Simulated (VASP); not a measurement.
# Na2LiSCl in VASP: further runs

Na2LiSCl is run at these levels: PBE+D3(BJ); tasks: single point.

All numbers are computed with VASP 6.6.1; they aren't measurements. Logs are shortened: lines on timing, memory, paths and dates and some standing lists are left out, and cuts for length are marked.

## (1) The cell of the first run

The cell holds a disordered packing, 20 atoms: a = 7.410 Å, b = 7.255 Å, c = 7.725 Å, α = 88.32°, β = 87.47°, γ = 89.77°.

## (2) Single point, PBE+D3(BJ)

The input, INCAR:

```
SYSTEM = Na2LiSCl
PREC = Accurate
ENCUT = 520
EDIFF = 1E-7
ISMEAR = -1
SIGMA = 0.112
LREAL = Auto
LASPH = .TRUE.
NELM = 100
ALGO = Normal
ISIF = 2
LWAVE = .FALSE.
LCHARG = .FALSE.
GGA = PE
IVDW = 12
ISYM = 0
NBANDS = 76
```

The input, KPOINTS:

```
Automatic mesh
0
Gamma
  1 1 1
  0.25 0.25 0.25
```

The input, POSCAR:

```
Na2LiSCl
1.0
    7.4085490000      0.0137370000      0.1666930000
    0.0137370000      7.2540610000      0.1094660000
    0.1666930000      0.1094660000      7.7222800000
Na S Li Cl
8 4 4 4
Direct
   -0.0178416741      0.9593246633      0.7056845451
    0.0984070006      0.7279679101      0.3728879951
    0.6333729938      0.7613040304      0.9724889862
    0.1380813989      0.1621228069      0.3259591548
    0.9143472698      0.3124654515      0.9843071434
    0.4655301790      0.4285250743      0.7753547465
    0.3779486460      0.9335656532      0.8855893478
    0.6411933315      0.7992585655      0.4859914328
    0.1722443940      0.2750800234      0.6284198650
    0.7455954581      0.5112255848      0.2542266839
    0.3081334176      0.7399393147      0.6203135757
    0.6927135276      0.1578451137      0.7429440309
    0.5964827752      0.2606355542      0.3614355819
    0.1246404929      0.5440054595      0.7236404534
    0.8311368046      0.3614631652      0.5395357829
    0.3903851192      0.5067450643      0.3983764093
    0.5393499155     -0.0362546792      0.2134507942
    0.8246444199      0.6599634079      0.7253123421
    1.0057517909      0.9740233687      0.0873426986
    0.3186513754      0.5179544882      0.1582521794
```

Potentials or basis: VASP PAW PBE potentials, release 64 (Na_pv, S, Li_sv, Cl).

On the command line:

```
$ cat potpaw_PBE.64/Na_pv/POTCAR potpaw_PBE.64/S/POTCAR potpaw_PBE.64/Li_sv/POTCAR potpaw_PBE.64/Cl/POTCAR > POTCAR
$ mpirun -np 1 vasp_std > vasp.out
```

OUTCAR:

```text
SYSTEM = Na2LiSCl
   PREC = Accurate
   ENCUT = 520
   EDIFF = 1E-7
   ISMEAR = -1
   LREAL = Auto
   LASPH = .TRUE.
   NELM = 100
   ISIF = 2
   GGA = PE
   IVDW = 12
   ISYM = 0
 IVDW          = 12

 ion  position               nearest neighbor table
   1  0.982  0.959  0.706-  18 2.47  12 2.59   9 2.73
   2  0.098  0.728  0.373-  11 2.52
   3  0.633  0.761  0.972-   7 2.37  18 2.46  17 2.48
   4  0.138  0.162  0.326-   9 2.52  19 2.56
   5  0.914  0.312  0.984-  19 2.65
   6  0.466  0.429  0.775-  12 2.59   9 2.75
   7  0.378  0.934  0.886-   3 2.37  11 2.59
   8  0.641  0.799  0.486-  18 2.53  17 2.53  11 2.67
   9  0.172  0.275  0.628-  14 2.13   4 2.52   1 2.73   6 2.75
  10  0.746  0.511  0.254-  13 2.25  15 2.53
  11  0.308  0.740  0.620-  14 2.09  16 2.50   2 2.52   7 2.59   8 2.67
  12  0.693  0.158  0.743-  15 2.33   1 2.59   6 2.59
  13  0.596  0.261  0.361-  10 2.25  16 2.36  15 2.39  17 2.51
  14  0.125  0.544  0.724-  11 2.09   9 2.13  18 2.37
  15  0.831  0.361  0.540-  12 2.33  13 2.39  10 2.53  18 2.63
  16  0.390  0.507  0.398-  20 1.95  13 2.36  11 2.50
  17  0.539  0.964  0.213-   3 2.48  13 2.51   8 2.53
  18  0.825  0.660  0.725-  14 2.37   3 2.46   1 2.47   8 2.53  15 2.63
  19  0.006  0.974  0.087-   4 2.56   5 2.65
  20  0.319  0.518  0.158-  16 1.95

IMPORTANT INFORMATION: All symmetrisations will be switched off!
NOSYMM: (Re-)initialisation of all symmetry stuff for point group C_1.

----------------------------------------------------------------------------------------

                                     Primitive cell

  volume of cell :     414.7200

  direct lattice vectors                    reciprocal lattice vectors
     7.408549000  0.013737000  0.166693000     0.135045112 -0.000211790 -0.002912079
     0.013737000  7.254061000  0.109466000    -0.000211790  0.137883644 -0.001949977
     0.166693000  0.109466000  7.722280000    -0.002912079 -0.001949977  0.129585936

  length of vectors
     7.410436799  7.254899896  7.724854546     0.135076672  0.137897595  0.129633319

  position of ions in fractional coordinates (direct lattice)
     0.982158326  0.959324663  0.705684545
     0.098407001  0.727967910  0.372887995
     0.633372994  0.761304030  0.972488986
     0.138081399  0.162122807  0.325959155
     0.914347270  0.312465452  0.984307143
     0.465530179  0.428525074  0.775354746
[... 12 lines left out ...]
     0.005751791  0.974023369  0.087342699
     0.318651375  0.517954488  0.158252179

  ion indices of the primitive-cell ions
   primitive index   ion index
                 1           1
                 2           2
                 3           3
                 4           4
                 5           5
                 6           6
[... 12 lines left out ...]
                19          19
                20          20

----------------------------------------------------------------------------------------

 KPOINTS: Automatic mesh

Automatic generation of k-mesh.
 Grid dimensions read from file:
 generate k-points for:    1    1    1

 Generating k-lattice:

  Cartesian coordinates                     Fractional coordinates (reciprocal lattice)
     0.135045112 -0.000211790 -0.002912079     1.000000000  0.000000000  0.000000000
    -0.000211790  0.137883644 -0.001949977     0.000000000  1.000000000  0.000000000
    -0.002912079 -0.001949977  0.129585936     0.000000000  0.000000000  1.000000000

  Length of vectors
     0.135076672  0.137897595  0.129633319

  Shift w.r.t. Gamma in fractional coordinates (k-lattice)
     0.250000000  0.250000000  0.250000000

 Subroutine IBZKPT returns following result:
 ===========================================

 Found      1 irreducible k-points:

 Following reciprocal coordinates:
            Coordinates               Weight
  0.250000  0.250000  0.250000      2.000000
   k-points           NKPTS =      1   k-points in BZ     NKDIM =      1   number of bands    NBANDS=     76
   number of dos      NEDOS =    301   number of ions     NIONS =     20
   total plane-waves  NPLWV = 181440
   dimension x,y,z NGX =    56 NGY =   54 NGZ =   60
   dimension x,y,z NGXF=   112 NGYF=  108 NGZF=  120
   ions per type =               8   4   4   4
   NGX,Y,Z   is equivalent  to a cutoff of  12.56, 12.37, 12.91 a.u.
   NGXF,Y,Z  is equivalent  to a cutoff of  25.13, 24.75, 25.83 a.u.
 SYSTEM =  Na2LiSCl
   PREC   = accura    normal or accurate (medium, high low for compatibility)
   ISTART =      0    job   : 0-new  1-cont  2-samecut
   ICHARG =      2    charge: 1-file 2-atom 10-const
   ISPIN  =      1    spin polarized calculation?
   LNONCOLLINEAR =      F non collinear calculations
   LSORBIT =      F    spin-orbit coupling
   LASPH  =      T    aspherical Exc in radial PAW
   ENCUT  =  520.0 eV  38.22 Ry    6.18 a.u.  13.78 13.49 14.36*2*pi/ulx,y,z
   NELM   =    100;   NELMIN=  2; NELMDL= -5     # of ELM steps
   EDIFF  = 0.1E-06   stopping-criterion for ELM
   LREAL  =      T    real-space projection
   EDIFFG = 0.1E-05   stopping-criterion for IOM
   NSW    =      0    number of steps for IOM
   IBRION =     -1    ionic relax: 0-MD 1-quasi-New 2-CG
   NFREE  =      0    steps in history (QN), initial steepest desc. (CG)
   ISIF   =      2    stress and relaxation
   ISYM   =      0    0-nonsym 1-usesym 2-fastsym
   POTIM  = 0.5000    time-step for ionic-motion
   TEBEG  =    0.0;   TEEND  =   0.0 temperature during run
   PSTRESS=    0.0 pullay stress
   NELECT =     120.0000    total number of electrons
   NUPDOWN=      -1.0000    fix difference up-down
   EMIN   =  10.00;   EMAX   =-10.00  energy-range for DOS
   EFERMI =   0.00;   METHOD = LEGACY
   ISMEAR =    -1;   SIGMA  =   0.11  broadening in eV -4-tet -1-fermi 0-gaus
   EFERMI_NEDOS =   21; number of points for ismear=-14 and -15
   IALGO  =     38    algorithm
   IMIX   =      4    mixing-type and parameters
     AMIX     =   0.40;   BMIX     =  1.00
     AMIX_MAG =   1.60;   BMIX_MAG =  1.00
  volume/ion in A,a.u.               =      20.74       139.93
  Fermi-wavevector in a.u.,A,eV,Ry     =   1.082805  2.046205 15.952378  1.172467
  Thomas-Fermi vector in A             =   2.218856
   LORBIT       =      0    0 simple, 1 ext, 2 COOP (PROOUT), +10 PAW based schemes
   GGA     = PE    functional components
   LHFCALC =     F    Hartree Fock is set to
   AEXX    =    0.0000 exact exchange contribution
   IVDW    =    12    specifies the selected vdW correction
   LEPSILON=     F    determine dielectric tensor
   LRPA    =     F    only Hartree local field effects (RPA)
 non-spin polarized calculation
  energy-cutoff  :      520.00
  volume of cell :      414.72
 maximum number of plane-waves:     11178
 NGX is ok and might be reduce to    56

 number of electron     120.0000018 magnetization

 Free energy of the ion-electron system (eV)
  ---------------------------------------------------
  ext. energy  EPLUGINS =         0.00000000
  ---------------------------------------------------
  free energy    TOTEN  =       -64.37003281 eV

  energy without entropy =      -64.37001770  energy(sigma->0) =      -64.37002525

 E-fermi :   2.8022     XC(G=0):  -8.0776

 val. band max:        1.3451389238   @ k =   0.2500   0.2500   0.2500
 cond. band min:       4.2522684344   @ k =   0.2500   0.2500   0.2500
 fundamental gap:      2.9071295106
 Fermi energy:         2.8022192530

 k-point     1 :       0.2500    0.2500    0.2500
  band No.  band energies     occupation
      1     -44.3021      2.00000
      2     -43.9310      2.00000
      3     -43.4080      2.00000
      4     -43.1883      2.00000
      5     -22.6996      2.00000
      6     -22.4550      2.00000
[... 64 lines left out ...]
     71       7.2626      0.00000
     72       7.4878      0.00000
 [bands above 72 left out]

------------------------ aborting loop because EDIFF is reached ----------------------------------------

 Edisp (eV)   -4.62252

 E8    (eV) :    -1.9457

  FORCE on cell =-STRESS in cart. coord.  units (eV):
  Direction    XX          YY          ZZ          XY          YZ          ZX
  --------------------------------------------------------------------------------------
  -------------------------------------------------------------------------------------
  Total       6.98084     7.33667    -0.05905    -1.26465     1.79890     3.35249
  in kB      26.96889    28.34359    -0.22813    -4.88571     6.94963    12.95159
  external pressure =       18.36 kB  Pullay stress =        0.00 kB

 VOLUME and BASIS-vectors are now :
 -----------------------------------------------------------------------------
  energy-cutoff  :      520.00
  volume of cell :      414.72
      direct lattice vectors                 reciprocal lattice vectors
     7.408549000  0.013737000  0.166693000     0.135045112 -0.000211790 -0.002912079
     0.013737000  7.254061000  0.109466000    -0.000211790  0.137883644 -0.001949977
     0.166693000  0.109466000  7.722280000    -0.002912079 -0.001949977  0.129585936

 POSITION                                       TOTAL-FORCE (eV/Angst)
 -----------------------------------------------------------------------------------
      7.40718      7.04974      5.71823         0.679057      0.681107      0.418546
      0.80121      5.32289      2.97564        -0.700734     -0.342311     -1.096963
      4.86494      5.63770      7.69875         0.920400     -0.417019      0.906156
      1.07955      1.21363      2.55791         0.373595      0.240858     -0.411168
      6.94236      2.38695      7.78771        -0.346705     -0.003259     -0.083784
      3.58404      3.19982      6.11202        -0.019693     -0.275977      0.240174
[... 12 lines left out ...]
      0.07055      7.07527      0.78207         0.433076     -0.309766      0.057319
      2.39424      3.77897      1.33188        -1.224040     -0.267814     -2.361169
 -----------------------------------------------------------------------------------
    total drift:                                0.002773      0.006033      0.002236

  FREE ENERGIE OF THE ION-ELECTRON SYSTEM (eV)
  ---------------------------------------------------
  free  energy   TOTEN  =       -68.9925497480 eV

  energy  without entropy=      -68.9925346321  energy(sigma->0) =      -68.99254219
```

It took 51 s on 1 thread of AMD EPYC 9R45 (Zen 5), shared host; peak memory 0.41 GiB.

What came out:

```yaml
Free_energy: -68.9925 eV
Largest_force: 2.673 eV/Å
Dispersion_energy_per_atom: -0.231 eV
```

Forces on the atoms (eV/Å):
```
Na   0.679  0.681  0.419
Na  -0.701 -0.342 -1.097
Na   0.920 -0.417  0.906
Na   0.374  0.241 -0.411
Na  -0.347 -0.003 -0.084
Na  -0.020 -0.276  0.240
Na  -0.780  1.293 -0.097
Na  -0.192  0.304 -0.208
S    0.080 -0.400 -0.258
S    0.580 -0.339  0.973
S    0.979  0.621  0.067
S   -0.621 -0.295 -0.652
Li  -0.062 -1.197 -0.331
Li  -0.839  0.031  0.355
Li   0.680  0.327  0.372
Li   0.467  0.360  2.077
Cl  -0.721  1.200  0.165
Cl   0.313 -1.212 -0.131
Cl   0.433 -0.310  0.057
Cl  -1.224 -0.268 -2.361
```

Caveat: the k points lie up to 0.87 Å⁻¹ apart, too coarse for converged energies, forces and pressures; the cutoff is under 1.25 times the usual one of these potentials, so pressure, stress and relaxed cells hold a basis-set (Pulay) error; the atoms stand as in a frame of molecular dynamics.

## (3) Single point, PBE+D3(BJ)

The input, INCAR:

```
SYSTEM = Na2LiSCl
PREC     = Accurate       ! precision mode
ENCUT    = 520            ! plane-wave cutoff, eV
EDIFF    = 1E-7           ! SCF threshold, eV
ISMEAR   = -1             ! smearing method
SIGMA    = 0.062          ! smearing width, eV
LREAL    = Auto         
LASPH    = .TRUE.         ! aspherical terms in the spheres
NELM     = 80             ! most SCF steps
ALGO     = Normal         ! electronic algorithm
ISIF     = 2              ! what is computed and relaxed
LWAVE    = .FALSE.        ! write WAVECAR
LCHARG   = .TRUE.         ! write CHGCAR
GGA      = PE             ! functional
IVDW     = 12             ! dispersion correction
LELF     = .TRUE.         ! ELF
LVHAR    = .TRUE.       
NBANDS   = 76             ! bands
ISYM     = 0
```

KPOINTS is that of step 2.

The input, POSCAR:

```
Na2LiSCl
1.0
    7.4085490000      0.0137370000      0.1666930000
    0.0137370000      7.2540610000      0.1094660000
    0.1666930000      0.1094660000      7.7222800000
Na S Li Cl
8 4 4 4
Direct
    0.9978651581      0.9525384979      0.7127597399
    0.0501977641      0.6742765358      0.2826385509
    0.7100389780      0.7896733166      1.0222606657
    0.1769298643      0.1301778344      0.3337343354
    0.8607607734      0.3193698254      0.9739968076
    0.5270049028      0.4729764499      0.7663613766
    0.3802150295      1.0307111438      0.8358985934
    0.5797218886      0.8446191985      0.5117038406
    0.2070831484      0.2842955055      0.6519408772
    0.7526568195      0.5040129177      0.2752571907
    0.2730055926      0.8020161349      0.6061585931
    0.6910056435      0.1508992166      0.6967234887
    0.5977054430      0.2364097696      0.4174942963
    0.1643935365      0.5809840777      0.8154658657
    0.9094303170      0.4104852385      0.5452304443
    0.3231954412      0.5343623364      0.4708428178
    0.5016611460      0.9978734102      0.1709671739
    0.8620858648      0.6362461120      0.7429377080
   -0.0097027758      0.9543676515      0.1169415737
    0.2781835417      0.4806603689      0.0620828023
```

Potentials or basis: VASP PAW PBE potentials, release 64 (Na_pv, S, Li_sv, Cl).

On the command line:

```
$ cat potpaw_PBE.64/Na_pv/POTCAR potpaw_PBE.64/S/POTCAR potpaw_PBE.64/Li_sv/POTCAR potpaw_PBE.64/Cl/POTCAR > POTCAR
$ mpirun -np 1 vasp_std > vasp.out
```

Run time: 51 s. Hardware: 1 thread of AMD EPYC 9R45 (Zen 5), shared host; peak memory 0.42 GiB.

It converged, with:

- Free energy: -70.8199 eV
- Largest force: 1.733 eV/Å
- Dispersion energy per atom: -0.231 eV

Forces in eV/Å, atoms in the order of the input:
```
Na  -0.568  1.206  0.249
Na   0.492 -0.145  0.195
Na   0.042 -0.456  0.110
Na   0.297  0.008  0.042
Na   0.119 -0.396  0.234
Na  -0.304 -0.294  0.153
Na  -0.041  0.320  0.509
Na   1.534  0.177 -0.785
S   -0.303  1.036 -0.931
S   -0.567 -0.491  0.638
S   -0.166 -1.217 -0.302
S    0.568  0.030 -0.287
Li   0.227  0.159 -0.304
Li  -0.096 -0.233 -0.505
Li  -0.205 -0.675  0.114
Li   0.097 -0.441 -0.072
Cl  -0.572  0.717  0.710
Cl  -0.834 -0.309  0.336
Cl   0.213  0.975 -0.675
Cl   0.066  0.027  0.571
```

Levels at points of the mesh, in eV from the Fermi level:
| k point | band 57 | band 58 | band 59 | band 60 | band 61 | band 62 | band 63 | band 64 |
| --- | --- | --- | --- | --- | --- | --- | --- | --- |
| (0.25, 0.25, 0.25) | -2.15 | -2.06 | -1.93 | -1.62 | 1.55 | 2.30 | 2.44 | 2.58 |

Caveat: the k points lie up to 0.87 Å⁻¹ apart, too coarse for converged energies, forces and pressures; the cutoff is under 1.25 times the usual one of these potentials, so pressure, stress and relaxed cells hold a basis-set (Pulay) error; the atoms stand as in a frame of molecular dynamics.

## (4) Single point, PBE+D3(BJ)

The input, INCAR:

```
SYSTEM = Na2LiSCl
ALGO = Normal
EDIFF = 1E-6
ENCUT = 520
GGA = PE
ISIF = 2
ISMEAR = -1
ISYM = 0
IVDW = 12
LASPH = .TRUE.
LCHARG = .FALSE.
LREAL = Auto
LWAVE = .FALSE.
NBANDS = 76
NELM = 60
PREC = Accurate
SIGMA = 0.062
```

KPOINTS is that of step 3.

The input, POSCAR:

```
Na2LiSCl
1.0
    7.4085490000      0.0137370000      0.1666930000
    0.0137370000      7.2540610000      0.1094660000
    0.1666930000      0.1094660000      7.7222800000
Na S Li Cl
8 4 4 4
Direct
    1.0037802422      0.9610818465      0.7090670210
    0.0466895672      0.6474525159      0.2630824237
    0.6933990624      0.7591910393      1.0335050819
    0.2140271369      0.1500761715      0.2909232683
    0.8839599927      0.3157694684      0.9662274660
    0.4895472633      0.4597783031      0.7314712502
    0.3402604651      1.0212497510      0.8390080180
    0.6506579810      0.8174762232      0.4480799734
    0.1914817673      0.2397833674      0.6007933154
    0.7268608732      0.4755892482      0.2577758807
    0.2533935549      0.7486277561      0.5184232872
    0.6867005528      0.1245570147      0.6434839279
    0.6488998593      0.2191508312      0.3609756925
    0.1345232834      0.5080946120      0.7026267923
    0.8530615366      0.3704708593      0.5431940632
    0.3563923960      0.4767729489      0.4018707499
    0.5019702455      1.0304626610      0.1237866858
    0.8188133711      0.5868287223      0.7557471045
   -0.0189523309      0.9880484746      0.0783023287
    0.2883296696      0.4824377463      0.0726561238
```

On the command line:

```
$ cat potpaw_PBE.64/Na_pv/POTCAR potpaw_PBE.64/S/POTCAR potpaw_PBE.64/Li_sv/POTCAR potpaw_PBE.64/Cl/POTCAR > POTCAR
$ mpirun -np 1 vasp_std > vasp.out
```

Run time: 49 s. Hardware: 1 thread of AMD EPYC 9R45 (Zen 5), shared host; peak memory 0.42 GiB.

Results (log left out):

```
Free energy                : -71.2452 eV
Largest force              : 1.365 eV/Å
Dispersion energy per atom : -0.231 eV
```

Forces in eV/Å, atoms in the order of the input:
```
Na  -0.517 -0.456 -0.280
Na   0.015  0.377 -0.011
Na  -0.066 -0.062 -0.106
Na  -0.224 -0.659 -0.440
Na  -0.227 -0.404  0.172
Na  -0.149 -0.441  0.162
Na   0.468 -0.022 -0.441
Na  -0.487 -0.063  0.116
S    0.114  0.965  0.036
S    0.378  1.256  0.369
S    0.460 -0.199  0.702
S   -0.241 -0.230  0.196
Li  -0.500 -1.271 -0.001
Li  -0.161  0.972  0.019
Li   0.481 -0.225 -0.208
Li   0.172  0.184 -0.277
Cl   0.221  0.163  0.587
Cl   0.142  0.643 -0.157
Cl   0.299 -0.332 -0.044
Cl  -0.179 -0.196 -0.393
```

Levels at points of the mesh, in eV from the Fermi level:
```csv
k point,band 56,band 57,band 58,band 59,band 60,band 61,band 62,band 63,band 64,band 65
"(0.25, 0.25, 0.25)",-2.19,-2.11,-2.02,-1.69,-1.49,1.71,2.41,2.60,2.90,3.32
```

Caveat: the k points lie up to 0.87 Å⁻¹ apart, too coarse for converged energies, forces and pressures; the cutoff is under 1.25 times the usual one of these potentials, so pressure, stress and relaxed cells hold a basis-set (Pulay) error; the atoms stand as in a frame of molecular dynamics.

## (5) Summary

| cell | smearing | largest force (eV/Å) |
| --- | --- | --- |
| as given, atomic positions A | fermi-dirac 0.112 eV | 2.67 |
| as given, atomic positions B | fermi-dirac 0.062 eV | 1.73 |
| as given, atomic positions C | fermi-dirac 0.062 eV | 1.37 |

Alike in all rows: task single point; level PBE+D3(BJ); potentials or basis VASP PAW PBE potentials, release 64 (Na_pv, S, Li_sv, Cl); no spin polarisation; k mesh 1 × 1 × 1, shifted; cutoff (eV) 520.

Caveats: all runs use coarse meshes; the cutoff is under 1.25 times the usual one of these potentials, so pressure, stress and relaxed cells hold a basis-set (Pulay) error; the atoms stand as in a frame of molecular dynamics.

Absolute energies hang on the potentials; compare differences alone.
